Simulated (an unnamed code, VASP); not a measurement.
# One calculation of Ti3O, two programs

```xyz
4
Lattice="0.0000 3.0592 3.0592 3.0592 0.0000 3.0592 3.0592 3.0592 0.0000" Properties=species:S:1:pos:R:3 pbc="T T T"
Ti    3.0592    3.0592    3.0592
Ti    4.5889    4.5889    4.5889
Ti    1.5296    1.5296    1.5296
O     0.0000    0.0000    0.0000
```

Change from the starting cell: species swapped into the Cu3Sn type (Fm-3m, No. 225).

Alike in both runs: functional PBE; k mesh 14 × 14 × 14; occupations gaussian, width 0.1 eV; collinear spin.

The unnamed code relaxed the structure, and its values are those at the end. VASP's run is a single point on that final structure, the one shown.

|  | VASP | unnamed code |
| --- | --- | --- |
| version | VASP 6.6.1 | unnamed code |
| potentials or method | VASP PAW PBE potentials, release 64 (Ti_sv, O), cutoff 520 eV | scalar-relativistic, plane waves, PAW |
| valence electrons in the cell | 42 | 42 |

```csv
,VASP,unnamed code,unnamed code less VASP
gap on the k mesh at the Fermi level (eV),none,none,-
pressure (GPa),-0.3,0.0,+0.28
net moment per atom (μB),0.29,0.29,0.000
size of the moment on the site where the two differ most (μB),0.56,0.53,-0.027
```

Site moments also hang on the region over which each program counts them. A gap of «none» marks a metal or a gap that the smearing closes. With one functional, cell and mesh, what is left measures potentials, basis and numerics.

Run times:

|  | unnamed code | VASP |
| --- | --- | --- |
| wall time | 79 s | not given |
| run on | 1 thread | 1 core |
| processor | Arm Neoverse V1 | AMD EPYC 9R45 (Zen 5) |
| launch command | `dft run input.yaml --threads 1 --pin off --max-ram 2048MiB --backend cpu --events-out ev --progress --plain --runs-dir out` | `mpirun -np 1 vasp_std > vasp.out` |

Each time is that of a single run on a shared host, so it is rough. The unnamed code's time covers its whole relaxation, of 3 steps. The unnamed code was a development build. These times show the scale of the cost.
